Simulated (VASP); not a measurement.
Here is a VASP 6.6.1 calculation.

INCAR

```
SYSTEM = TiS2
PREC = Accurate ; ENCUT = 400
EDIFF = 1E-6 ; ISMEAR = 0
SIGMA = 0.04 ; LREAL = .False.
LASPH = .True. ; NELM = 120
ALGO = Normal ; ISIF = 2
LWAVE = .False. ; LCHARG = .False.
LDIPOL = .True. ; IDIPOL = 3
DIPOL = 0.5 0.5 0.365 ; GGA = RE
IVDW = 12 ; NBANDS = 19
GGA_COMPAT = .False. ; NELMDL = -8
```

File KPOINTS:

```
Automatic mesh
0
Gamma
  12 12 1
  0 0 0
```

POSCAR

```
TiS2
1.0
    3.3211075599      0.0000000000      0.0000000000
   -1.6605537799      2.8761635156      0.0000000000
    0.0000000000      0.0000000000     25.6600000000
S Ti
2 1
Direct
    0.3333333333      0.6666666667      0.3083460559
    0.6666666667      0.3333333333      0.4212361392
    0.0000000000      0.0000000000      0.3648842451
```

Potentials or basis: VASP PAW PBE potentials, release 64 (S, Ti_sv).

Run with:

```sh
$ cat potpaw_PBE.64/S/POTCAR potpaw_PBE.64/Ti_sv/POTCAR > POTCAR
$ mpirun -np 1 vasp_std > vasp.out
```

(1) Estimate the largest force.

(2) What does it give for the band gap on the k mesh?

(3) Estimate the dispersion energy per atom.

Results:

(1) 0.101 eV/Å.

(2) zero (bands 12 and 13 overlap by 0.23 eV).

(3) -0.579 eV.

Caveat: the PAW data sets were made with another functional, which shifts forces and pressure a little.

Run time: the revPBE+D3(BJ) single point behind this (3 atoms in its input) took 3.7 min (wall time) on one MPI rank of Intel Xeon 8259CL. The host was shared with other jobs.
